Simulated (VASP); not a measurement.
# Fe (Im-3m) in VASP: notebook, part 2 of 2

VASP 6.6.1.

### 4 Single point, r2SCAN

Input file POSCAR:

```
Fe
1.0
   -1.3650158294      1.3650158294      1.3650158294
    1.3650158294     -1.3650158294      1.3650158294
    1.3650158294      1.3650158294     -1.3650158294
Fe
1
Direct
    0.0000000000      0.0000000000      0.0000000000
```

Input file INCAR.step1:

```
SYSTEM = Fe
PREC = Accurate
ENCUT = 660
ISMEAR = -1
SIGMA = 0.2
LREAL = .False.
LASPH = .True.
NELM = 120
NBANDS = 10
GGA = PE
ALGO = Normal
EDIFF = 1E-5
LWAVE = .True.
LCHARG = .False.
GGA_COMPAT = .False.
```

Input file INCAR.step2:

```
SYSTEM = Fe
PREC = Accurate
ENCUT = 660
EDIFF = 1E-6
ISMEAR = -1
SIGMA = 0.2
LREAL = .False.
LASPH = .True.
NELM = 120
ALGO = Normal
ISIF = 2
LWAVE = .False.
LCHARG = .False.
METAGGA = R2SCAN
LMIXTAU = .True.
NBANDS = 10
ISTART = 1
GGA_COMPAT = .False.
```

Input file KPOINTS:

```
regular mesh
0
Gamma
  16 16 16
  0 0 0
```

Potentials or basis: VASP PAW PBE potentials, release 64 (Fe).

Run with:

```console
> cat potpaw_PBE.64/Fe/POTCAR > POTCAR
> cp INCAR.step1 INCAR
> mpirun -np 1 vasp_std > vasp.out
> cp INCAR.step2 INCAR
> mpirun -np 1 vasp_std > vasp.out
```

OUTCAR:

```text
SYSTEM = Fe
   PREC = Accurate
   ENCUT = 660
   EDIFF = 1E-6
   ISMEAR = -1
   LREAL = .False.
   LASPH = .True.
   NELM = 120
   ISIF = 2
   METAGGA = R2SCAN
   ISTART = 1

 ion  position               nearest neighbor table
   1  0.000  0.000  0.000-

  LATTYP: Found a body centered cubic cell.
 ALAT       =     2.7300316588

  Lattice vectors:

 A1 = (  -1.3650158294,   1.3650158294,   1.3650158294)
 A2 = (   1.3650158294,  -1.3650158294,   1.3650158294)
 A3 = (   1.3650158294,   1.3650158294,  -1.3650158294)

Analysis of symmetry for initial positions (statically):
=====================================================================
 Subroutine PRICEL returns:
 Original cell was already a primitive cell.

 Routine SETGRP: Setting up the symmetry group for a
 body centered cubic supercell.

 Subroutine GETGRP returns: Found 48 space group operations
 (whereof 48 operations were pure point group operations)
 out of a pool of 48 trial point group operations.

The static configuration has the point symmetry O_h .

Analysis of symmetry for dynamics (positions and initial velocities):
=====================================================================
 Subroutine PRICEL returns:
 Original cell was already a primitive cell.

 Routine SETGRP: Setting up the symmetry group for a
 body centered cubic supercell.

 Subroutine GETGRP returns: Found 48 space group operations
 (whereof 48 operations were pure point group operations)
 out of a pool of 48 trial point group operations.

The dynamic configuration has the point symmetry O_h .

 Subroutine INISYM returns: Found 48 space group operations
 (whereof 48 operations are pure point group operations),
 and found     1 'primitive' translations

----------------------------------------------------------------------------------------

                                     Primitive cell

[... 105 lines left out ...]
   IALGO  =     38    algorithm
   IMIX   =      4    mixing-type and parameters
     AMIX     =   0.40;   BMIX     =  1.00
     AMIX_MAG =   1.60;   BMIX_MAG =  1.00
  volume/ion in A,a.u.               =      10.17        68.65
  Fermi-wavevector in a.u.,A,eV,Ry     =   1.511056  2.855481 31.066038  2.283289
  Thomas-Fermi vector in A             =   2.621164
   LORBIT       =      0    0 simple, 1 ext, 2 COOP (PROOUT), +10 PAW based schemes
   METAGGA = R2SCAN    functional components
   LHFCALC =     F    Hartree Fock is set to
   AEXX    =    0.0000 exact exchange contribution
   IVDW    =     0    specifies the selected vdW correction
   LEPSILON=     F    determine dielectric tensor
   LRPA    =     F    only Hartree local field effects (RPA)
 non-spin polarized calculation
  energy-cutoff  :      660.00
  volume of cell :       10.17
 maximum number of plane-waves:       403
   NGX =  9   NGY =  9   NGZ =  9

 number of electron       7.9999999 magnetization

 Free energy of the ion-electron system (eV)
  ---------------------------------------------------
  ext. energy  EPLUGINS =         0.00000000
  ---------------------------------------------------
  free energy    TOTEN  =       -13.48005170 eV

  energy without entropy =      -13.14182436  energy(sigma->0) =      -13.31093803

 E-fermi :   6.9679     XC(G=0): -15.0345

 val. band max:        6.9649574584   @ k =   0.3750   0.2500   0.0000
 cond. band min:       6.9687131922   @ k =   0.1250   0.1250   0.1250
 fundamental gap:      0.0037557337
 Fermi energy:         6.9678902448

 k-point     1 :       0.0000    0.0000    0.0000
  band No.  band energies     occupation
      1      -2.6273      2.00000
      2       4.9848      1.99990
      3       4.9848      1.99990
      4       4.9848      1.99990
      5       6.9791      0.97190
      6       6.9791      0.97190
      7      34.1362      0.00000
      8      34.1362      0.00000
      9      34.1362      0.00000
     10      40.2346      0.00000
[... 287 lines left out ...]
 k-point    24 :       0.2500    0.1875    0.0000
  band No.  band energies     occupation
      1       2.0836      2.00000
      2       3.8130      2.00000
      3       4.3174      2.00000
      4       6.6401      1.67479
      5       7.3277      0.28399
      6       8.9244      0.00011
      7      20.9867      0.00000
      8      23.3347      0.00000
      9      30.1810      0.00000
     10      35.6331      0.00000

 [... further k-points ...]
[... 5 lines left out ...]
  --------------------------------------------------------------------------------------
  -------------------------------------------------------------------------------------
  Total        0.2035234      0.2035234      0.2035234      0.0000000      0.0000000      0.0000000
  in kB       32.0517667     32.0517667     32.0517667      0.0000000      0.0000000      0.0000000
  external PRESSURE =      32.0517667 kB  Pullay stress =       0.0000000 kB

 VOLUME and BASIS-vectors are now :
 -----------------------------------------------------------------------------
  energy-cutoff  :      660.00
  volume of cell :       10.17
      direct lattice vectors                 reciprocal lattice vectors
    -1.365015829  1.365015829  1.365015829     0.000000000  0.366296118  0.366296118
     1.365015829 -1.365015829  1.365015829     0.366296118  0.000000000  0.366296118
     1.365015829  1.365015829 -1.365015829     0.366296118  0.366296118  0.000000000

 POSITION                                       TOTAL-FORCE (eV/Angst)
 -----------------------------------------------------------------------------------
      0.00000      0.00000      0.00000         0.000000     -0.000000      0.000000
 -----------------------------------------------------------------------------------
    total drift:                                0.000000     -0.000000      0.000000

  FREE ENERGIE OF THE ION-ELECTRON SYSTEM (eV)
  ---------------------------------------------------
  free  energy   TOTEN  =       -13.4800516991 eV

  energy  without entropy=      -13.1418243600  energy(sigma->0) =      -13.31093803
```

OUTCAR.step1:

```text
SYSTEM = Fe
   PREC = Accurate
   ENCUT = 660
   ISMEAR = -1
   LREAL = .False.
   LASPH = .True.
[... 528 lines left out ...]
 -----------------------------------------------------------------------------------
      0.00000      0.00000      0.00000        -0.000000      0.000000     -0.000000
 -----------------------------------------------------------------------------------
    total drift:                                0.000000     -0.000000      0.000000

  FREE ENERGIE OF THE ION-ELECTRON SYSTEM (eV)
  ---------------------------------------------------
  free  energy   TOTEN  =        -7.9490562459 eV

  energy  without entropy=       -7.5989080424  energy(sigma->0) =       -7.77398214
```

Run time: 34 s. Hardware: 1 thread of Intel Xeon Platinum 8559C (Emerald Rapids), shared host; peak memory 0.14 GiB.

Results:

```
Free energy            : -13.4801 eV
Pressure               : 3.2 GPa
Band gap on the k mesh : zero (band 4 reaches 8.02 eV, above the bottom of band 5 at 5.89 eV)
```

Levels at points of the mesh, in eV from the Fermi level:
| k point | band 1 | band 2 | band 3 | band 4 | band 5 | band 6 | band 7 | band 8 |
| --- | --- | --- | --- | --- | --- | --- | --- | --- |
| (0.00, 0.00, 0.00) | -9.60 | -1.98 | -1.98 | -1.98 | 0.01 | 0.01 | 27.17 | 27.17 |
| (0.50, 0.00, 0.00) | -5.34 | -3.40 | -0.04 | 0.29 | 0.36 | 1.39 | 9.18 | 20.17 |
| (0.50, 0.50, 0.50) | -5.06 | -5.06 | 1.05 | 1.05 | 1.05 | 11.32 | 11.32 | 11.32 |

Caveat: the PAW data sets were made with another functional, which shifts forces and pressure a little; the run has no spin polarisation. Spin polarisation is off, so any magnetic state and its effect on volume and gap are missing.

### 5 The runs side by side

| smearing | gap on the mesh (eV) | pressure (GPa) |
| --- | --- | --- |
| fermi-dirac 0.01 eV | none | -0.2 |
| fermi-dirac 0.03 eV | none | -0.2 |
| fermi-dirac 0.2 eV | none | 3.2 |

Alike in all rows: task single point; level r2SCAN; potentials or basis VASP PAW PBE potentials, release 64 (Fe); no spin polarisation; cell as given; k mesh 16 × 16 × 16; cutoff (eV) 660.

Every run on the cell as given and a fine mesh finds a metal.

Caveats: the PAW data sets were made with another functional, which shifts forces and pressure a little; the run has no spin polarisation.

Total energies depend on the potentials used, so only differences within one code and one set of settings carry meaning.
